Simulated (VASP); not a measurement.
SnO:

```
Sn O
1.0
     3.10092   -0.07728   -0.07728
    -0.07728    3.10092   -0.07728
    -0.07728   -0.07728    3.10092
Sn O
1 1
Direct
  0.00000 0.00000 0.00000
  0.50000 0.50000 0.50000
```

This cell differs from its parent crystal: epitaxial 111 strain +2.4%.

Base run:

| Item | Value |
| --- | --- |
| Program | VASP 6.6.1 |
| Functional | HSE06 |
| Potentials or basis | VASP PAW PBE potentials, release 64 (Sn_d, O) |
| Cutoff | 520 eV |
| k mesh | 6 × 6 × 6 |
| Occupations | fermi-dirac, width 0.02 eV |
| Spin | no spin polarisation |

Its results: band gap on the k mesh 0.38 eV (least direct gap 0.92 eV); pressure 0.4 GPa.

The run is repeated on the same cell with these changes: functional from HSE06 to PBE; cutoff from 520 eV to 600 eV; k mesh from 6 × 6 × 6 to 8 × 8 × 8. What comes out?

Band gap on the k mesh zero (bands 10 and 11 overlap by 0.39 eV); pressure 3.8 GPa.

Several settings changed at once.

Caveats: the structure was generated, so it needn't be the stable form of SnO; spin-orbit coupling is left out, which moves the levels of the heavy elements; the PAW data sets were made with another functional, which shifts forces and pressure a little (at least some runs); the cell stands under pressure (at least some runs); semilocal functionals underestimate gaps, and a narrow one can read as zero (at least some runs).

A k mesh can miss the band edges.

Wall times with 2 atoms in the input: PBE single point, 34 s on one MPI rank of Intel Xeon (Emerald Rapids); HSE06 single point, 70 min on one MPI rank of Intel Xeon 8259CL. Launch command: `mpirun -np 1 vasp_std > vasp.out`. Each time covers all that its run computed. The hosts were shared with other jobs, which can slow a run.
